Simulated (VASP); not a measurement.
Wanted: the native input for a VASP 6.6.1 run.

```yaml
Task: single point
Functional: PBEsol
Potentials_or_basis: VASP PAW PBE potentials, release 64 (Cr_pv)
Cutoff: 520 eV
k_mesh: 15 × 15 × 15
Occupations: fermi-dirac, width 0.1 eV
Spin: no spin polarisation
Dipole_correction: no
Further_INCAR_settings: ALGO = Normal; EDIFF = 1e-06; NBANDS = 12
```

The structure of Cr lies in POSCAR:

```
Cr
1.0
    2.2757918341      0.0000000000      0.0000000000
    0.0000000000      2.2757918341      0.0000000000
    0.0000000000      0.0000000000      2.2757918341
Cr
1
Direct
    0.0000000000      0.0000000000      0.0000000000
```

This cell differs from its parent crystal: volume scaled by 0.96.

These files were run (other wordings do the same):

INCAR

```
SYSTEM = Cr
  ALGO = Normal
  EDIFF = 1E-6
  ENCUT = 520
  GGA = PS
  ISIF = 2
  ISMEAR = -1
  LASPH = .True.
  LCHARG = .False.
  LREAL = .False.
  LWAVE = .False.
  NBANDS = 12
  NELM = 60
  PREC = Accurate
  SIGMA = 0.1
```

KPOINTS

```
k-points
0
Gamma
  15 15 15
  0 0 0
```

Potentials or basis: VASP PAW PBE potentials, release 64 (Cr_pv).

Launch:

```bash
$ cat potpaw_PBE.64/Cr_pv/POTCAR > POTCAR
$ mpirun -np 1 vasp_std > vasp.out
```

It gave:

```
Pressure               : 9.8 GPa
Band gap on the k mesh : zero (band 6 reaches 11.72 eV, above the bottom of band 7 at 9.83 eV)
```

Caveat: the PAW data sets were made with another functional, which shifts forces and pressure a little; the run has no spin polarisation.

Wall time 6.6 s on 1 thread of Intel Xeon 6975P-C, on a shared host, peak memory 0.13 GiB.
